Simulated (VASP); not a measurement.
# S (Fddd) in VASP: notebook

Runs on S. Level: LDA. Tasks: single point.

Program: VASP 6.6.1. These are calculated values, not measurements. Logs are shortened: lines on timing, memory, paths and dates and some standing lists are left out, and cuts for length are marked.

**1. The cell of the first run**

The structure is orthorhombic, space group Fddd (No. 70). Conventional cell: a = 9.969 Å, b = 12.247 Å, c = 23.527 Å, α = 90.00°, β = 90.00°, γ = 90.00°. Within 2.7 Å of S (site symmetry 1) lie 2 S at 2.05 Å. Within 2.7 Å of S (site symmetry 1) lie 2 S at 2.05 Å. Within 2.7 Å of S (site symmetry 1) lie 2 S at 2.05 Å. S (site symmetry 1) has 2 S at 2.05 to 2.06 Å within 2.7 Å.

**2. Single point, LDA**

INCAR reads:

```
SYSTEM = S
  PREC = Accurate
  ENCUT = 520
  EDIFF = 1E-6
  ISMEAR = 0
  SIGMA = 0.05
  LREAL = Auto
  LASPH = .True.
  NELM = 100
  ALGO = Normal
  ISIF = 2
  LWAVE = .False.
  LCHARG = .False.
  GGA = CA
  NBANDS = 118
  LUSENCCL = .False.
```

KPOINTS reads:

```
regular mesh
0
Gamma
  4 4 4
  0 0 0
```

POSCAR reads:

```
S
1.0
    0.0000000000      6.1236157621     11.7634128599
    4.9842758429      0.0000000000     11.7634128599
    4.9842758429      6.1236157621      0.0000000000
S
32
Direct
    0.0776478112      0.2809614649      0.2582418971
    0.3831488269      0.2582418971      0.2809614649
    0.2582418971      0.3831488269      0.0776478112
    0.2809614649      0.0776478112      0.3831488269
    0.1723521888      0.9690385351      0.9917581029
    0.8668511731      0.9917581029      0.9690385351
    0.9917581029      0.8668511731      0.1723521888
    0.9690385351      0.1723521888      0.8668511731
    0.3136753681      0.4382581790      0.4109140524
    0.8371524005      0.4109140524      0.4382581790
    0.4109140524      0.8371524005      0.3136753681
    0.4382581790      0.3136753681      0.8371524005
    0.9363246319      0.8117418210      0.8390859476
    0.4128475995      0.8390859476      0.8117418210
    0.8390859476      0.4128475995      0.9363246319
    0.8117418210      0.9363246319      0.4128475995
    0.5218333585      0.3812561725      0.3062314059
    0.7906790631      0.3062314059      0.3812561725
    0.3062314059      0.7906790631      0.5218333585
    0.3812561725      0.5218333585      0.7906790631
    0.7281666415      0.8687438275      0.9437685941
    0.4593209369      0.9437685941      0.8687438275
    0.9437685941      0.4593209369      0.7281666415
    0.8687438275      0.7281666415      0.4593209369
    0.4510504613      0.5645798982      0.1214354301
    0.8629342104      0.1214354301      0.5645798982
    0.1214354301      0.8629342104      0.4510504613
    0.5645798982      0.4510504613      0.8629342104
    0.7989495387      0.6854201018      0.1285645699
    0.3870657896      0.1285645699      0.6854201018
    0.1285645699      0.3870657896      0.7989495387
    0.6854201018      0.7989495387      0.3870657896
```

Potentials or basis: VASP PAW LDA potentials, release 64 (S).

The run is started by

```console
> cat potpaw_LDA.64/S/POTCAR > POTCAR
> mpirun -np 1 vasp_std > vasp.out
```

OUTCAR:

```text
SYSTEM = S
   PREC = Accurate
   ENCUT = 520
   EDIFF = 1E-6
   ISMEAR = 0
   LREAL = Auto
   LASPH = .True.
   NELM = 100
   ISIF = 2
   GGA = CA

 ion  position               nearest neighbor table
   1  0.078  0.281  0.258-   4 2.05  10 2.05
   2  0.383  0.258  0.281-   3 2.05   9 2.05
   3  0.258  0.383  0.078-   2 2.05  12 2.05
   4  0.281  0.078  0.383-   1 2.05  11 2.05
   5  0.172  0.969  0.992-   8 2.05  14 2.05
   6  0.867  0.992  0.969-   7 2.05  13 2.05
[... 24 lines left out ...]
  31  0.129  0.387  0.799-  23 2.05  30 2.06
  32  0.685  0.799  0.387-  24 2.05  29 2.06

  LATTYP: Found a face centered orthorhombic cell.
 ALAT       =     9.9685516858
 B/A-ratio  =     1.2285868510
 C/A-ratio  =     2.3601047034

  Lattice vectors:

 A1 = (   0.0000000000,   6.1236157621,  11.7634128599)
 A2 = (   4.9842758429,   0.0000000000,  11.7634128599)
 A3 = (   4.9842758429,   6.1236157621,   0.0000000000)

Analysis of symmetry for initial positions (statically):
=====================================================================
 Subroutine PRICEL returns:
 Original cell was already a primitive cell.

 Routine SETGRP: Setting up the symmetry group for a
 face centered orthorhombic supercell.

 Subroutine GETGRP returns: Found  8 space group operations
 (whereof  4 operations were pure point group operations)
 out of a pool of  8 trial point group operations.

The static configuration has the point symmetry D_2 .
 The point group associated with its full space group is D_2h.

Analysis of symmetry for dynamics (positions and initial velocities):
=====================================================================
 Subroutine PRICEL returns:
 Original cell was already a primitive cell.

 Routine SETGRP: Setting up the symmetry group for a
 face centered orthorhombic supercell.

 Subroutine GETGRP returns: Found  8 space group operations
 (whereof  4 operations were pure point group operations)
 out of a pool of  8 trial point group operations.

The dynamic configuration has the point symmetry D_2 .
 The point group associated with its full space group is D_2h.

 Subroutine INISYM returns: Found  8 space group operations
 (whereof  4 operations are pure point group operations),
 and found     1 'primitive' translations

----------------------------------------------------------------------------------------

                                     Primitive cell
[... 149 lines left out ...]
   NFREE  =      0    steps in history (QN), initial steepest desc. (CG)
   ISIF   =      2    stress and relaxation
   ISYM   =      2    0-nonsym 1-usesym 2-fastsym
   POTIM  = 0.5000    time-step for ionic-motion
   TEBEG  =    0.0;   TEEND  =   0.0 temperature during run
   PSTRESS=    0.0 pullay stress
   NELECT =     192.0000    total number of electrons
   NUPDOWN=      -1.0000    fix difference up-down
   EMIN   =  10.00;   EMAX   =-10.00  energy-range for DOS
   EFERMI =   0.00;   METHOD = LEGACY
   ISMEAR =     0;   SIGMA  =   0.05  broadening in eV -4-tet -1-fermi 0-gaus
   EFERMI_NEDOS =   21; number of points for ismear=-14 and -15
   IALGO  =     38    algorithm
   IMIX   =      4    mixing-type and parameters
     AMIX     =   0.40;   BMIX     =  1.00
     AMIX_MAG =   1.60;   BMIX_MAG =  1.00
  volume/ion in A,a.u.               =      22.44       151.43
  Fermi-wavevector in a.u.,A,eV,Ry     =   1.054672  1.993041 15.134213  1.112333
  Thomas-Fermi vector in A             =   2.189841
   LORBIT       =      0    0 simple, 1 ext, 2 COOP (PROOUT), +10 PAW based schemes
   GGA     = CA    functional components
   LHFCALC =     F    Hartree Fock is set to
   AEXX    =    0.0000 exact exchange contribution
   IVDW    =     0    specifies the selected vdW correction
   LEPSILON=     F    determine dielectric tensor
   LRPA    =     F    only Hartree local field effects (RPA)
 non-spin polarized calculation
 Gauss-broadening in eV      SIGMA  =   0.05
  energy-cutoff  :      520.00
  volume of cell :      718.08
 maximum number of plane-waves:     19395
 NGX is ok and might be reduce to   100

 number of electron     191.9999994 magnetization

 Free energy of the ion-electron system (eV)
  ---------------------------------------------------
  ext. energy  EPLUGINS =         0.00000000
  ---------------------------------------------------
  free energy    TOTEN  =      -149.18517187 eV

  energy without entropy =     -149.18517187  energy(sigma->0) =     -149.18517187

 E-fermi :   3.4247     XC(G=0):  -9.3327

 val. band max:        3.1934374766   @ k =   0.0000   0.0000   0.0000
 cond. band min:       4.8374073371   @ k =   0.0000   0.5000   0.5000
 fundamental gap:      1.6439698605
 Fermi energy:         3.4246827229

 k-point     1 :       0.0000    0.0000    0.0000
  band No.  band energies     occupation
      1     -13.5886      2.00000
      2     -13.2605      2.00000
      3     -13.2334      2.00000
      4     -13.2236      2.00000
      5     -12.7320      2.00000
      6     -12.5222      2.00000
[... 1987 lines left out ...]
    107       6.1669      0.00000
    108       6.1669      0.00000
 [bands above 108 left out]

------------------------ aborting loop because EDIFF is reached ----------------------------------------

  FORCE on cell =-STRESS in cart. coord.  units (eV):
  Direction    XX          YY          ZZ          XY          YZ          ZX
  --------------------------------------------------------------------------------------
  -------------------------------------------------------------------------------------
  Total       -2.1381513     -2.3299143     -2.8449201      0.0000000      0.0000000      0.0000000
  in kB       -4.7706293     -5.1984897     -6.3475674      0.0000000      0.0000000      0.0000000
  external PRESSURE =      -5.4388955 kB  Pullay stress =       0.0000000 kB

 VOLUME and BASIS-vectors are now :
 -----------------------------------------------------------------------------
  energy-cutoff  :      520.00
  volume of cell :      718.08
      direct lattice vectors                 reciprocal lattice vectors
     0.000000000  6.123615762 11.763412860    -0.100315475  0.081651106  0.042504672
     4.984275843  0.000000000 11.763412860     0.100315475 -0.081651106  0.042504672
     4.984275843  6.123615762  0.000000000     0.100315475  0.081651106 -0.042504672

 POSITION                                       TOTAL-FORCE (eV/Angst)
 -----------------------------------------------------------------------------------
      2.68754      2.05686      4.21847         0.054312      0.083608     -0.075892
      2.68754      4.06676      7.54494         0.054312     -0.083608      0.075892
      2.29674      2.05686      7.54494        -0.054312      0.083608      0.075892
      2.29674      4.06676      4.21847        -0.054312     -0.083608     -0.075892
      9.77315      7.12856     13.42665        -0.054312     -0.083608      0.075892
      9.77315     11.24228     21.86359        -0.054312      0.083608     -0.075892
[... 24 lines left out ...]
      5.91143      5.67974      6.06557        -0.089600     -0.037332     -0.071796
      5.91143      6.56749     17.46125        -0.089600      0.037332      0.071796
 -----------------------------------------------------------------------------------
    total drift:                               -0.000003     -0.000003     -0.000006

  FREE ENERGIE OF THE ION-ELECTRON SYSTEM (eV)
  ---------------------------------------------------
  free  energy   TOTEN  =      -149.1851718719 eV

  energy  without entropy=     -149.1851718719  energy(sigma->0) =     -149.18517187
```

It took 98 s on 1 × NVIDIA H100 80GB with 1 thread of Intel Xeon 8481C, shared host; peak memory 2.1 GiB.

What came out:

```yaml
Free_energy: -149.1852 eV
Pressure: -0.5 GPa
Largest_force: 0.125 eV/Å
Band_gap_on_the_k_mesh: 1.64 eV (least direct gap 1.86 eV)
```

Forces on the atoms (eV/Å):
```
S    0.054  0.084 -0.076
S    0.054 -0.084  0.076
S   -0.054  0.084  0.076
S   -0.054 -0.084 -0.076
S   -0.054 -0.084  0.076
S   -0.054  0.084 -0.076
S    0.054 -0.084 -0.076
S    0.054  0.084  0.076
S   -0.116  0.006  0.029
S   -0.116 -0.006 -0.029
S    0.116  0.006 -0.029
S    0.116 -0.006  0.029
S    0.116 -0.006 -0.029
S    0.116  0.006  0.029
S   -0.116 -0.006  0.029
S   -0.116  0.006 -0.029
S    0.031 -0.113 -0.025
S    0.031  0.113  0.025
S   -0.031 -0.113  0.025
S   -0.031  0.113 -0.025
S   -0.031  0.113  0.025
S   -0.031 -0.113 -0.025
S    0.031  0.113 -0.025
S    0.031 -0.113  0.025
S   -0.090  0.037 -0.072
S   -0.090 -0.037  0.072
S    0.090  0.037  0.072
S    0.090 -0.037 -0.072
S    0.090 -0.037  0.072
S    0.090  0.037 -0.072
S   -0.090 -0.037 -0.072
S   -0.090  0.037  0.072
```

Stress tensor (GPa, compression positive):
```
-0.48  0.00  0.00
 0.00 -0.52  0.00
 0.00  0.00 -0.63
```

A k mesh can miss the band edges.

**3. Single point, LDA**

INCAR reads:

```
PREC = Accurate ; ENCUT = 520
EDIFF = 1E-7 ; ISMEAR = 0
SIGMA = 0.05 ; LREAL = Auto
LASPH = True ; NELM = 60
ALGO = Normal ; ISIF = 2
LWAVE = False ; LCHARG = True
GGA = CA ; LELF = True
LVHAR = True ; NBANDS = 118
LUSENCCL = False
```

KPOINTS reads:

```
Automatic mesh
0
Gamma
  4 4 4
```

POSCAR is that of step 2.

Potentials or basis: VASP PAW LDA potentials, release 64 (S).

The run is started by

```console
> cat potpaw_LDA.64/S/POTCAR > POTCAR
> mpirun -np 1 vasp_std > vasp.out
```

Run time: 4.2 min. Hardware: 1 × NVIDIA H100 80GB with 1 thread of Intel Xeon 8481C, shared host; peak memory 2.1 GiB.

It converged, with:

- Free energy: -149.1852 eV
- Pressure: -0.5 GPa
- Largest force: 0.125 eV/Å
- Band gap on the k mesh: 1.64 eV (least direct gap 1.86 eV)

Forces in eV/Å, atoms in the order of the input:
```
S    0.054  0.084 -0.076
S    0.054 -0.084  0.076
S   -0.054  0.084  0.076
S   -0.054 -0.084 -0.076
S   -0.054 -0.084  0.076
S   -0.054  0.084 -0.076
S    0.054 -0.084 -0.076
S    0.054  0.084  0.076
S   -0.116  0.006  0.029
S   -0.116 -0.006 -0.029
S    0.116  0.006 -0.029
S    0.116 -0.006  0.029
S    0.116 -0.006 -0.029
S    0.116  0.006  0.029
S   -0.116 -0.006  0.029
S   -0.116  0.006 -0.029
S    0.031 -0.113 -0.025
S    0.031  0.113  0.025
S   -0.031 -0.113  0.025
S   -0.031  0.113 -0.025
S   -0.031  0.113  0.025
S   -0.031 -0.113 -0.025
S    0.031  0.113 -0.025
S    0.031 -0.113  0.025
S   -0.090  0.037 -0.072
S   -0.090 -0.037  0.072
S    0.090  0.037  0.072
S    0.090 -0.037 -0.072
S    0.090 -0.037  0.072
S    0.090  0.037 -0.072
S   -0.090 -0.037 -0.072
S   -0.090  0.037  0.072
```

Stress tensor (GPa, compression positive):
```
-0.48  0.00  0.00
 0.00 -0.52  0.00
 0.00  0.00 -0.64
```

Levels at points of the mesh, in eV from the valence-band top:
```csv
k point,band 93,band 94,band 95,band 96,band 97,band 98,band 99,band 100
"(0.00, 0.00, 0.00)",-0.80,-0.73,-0.36,0.00,1.86,1.97,2.11,2.16
"(0.50, 0.00, 0.00)",-0.67,-0.62,-0.57,-0.34,1.99,2.02,2.13,2.13
"(0.50, 0.50, 0.00)",-0.83,-0.83,-0.18,-0.18,1.87,1.87,2.27,2.27
"(0.50, 0.00, 0.50)",-0.61,-0.61,-0.24,-0.24,1.81,1.81,2.10,2.10
"(0.00, 0.50, 0.50)",-0.56,-0.56,-0.33,-0.33,1.64,1.64,1.91,1.91
```
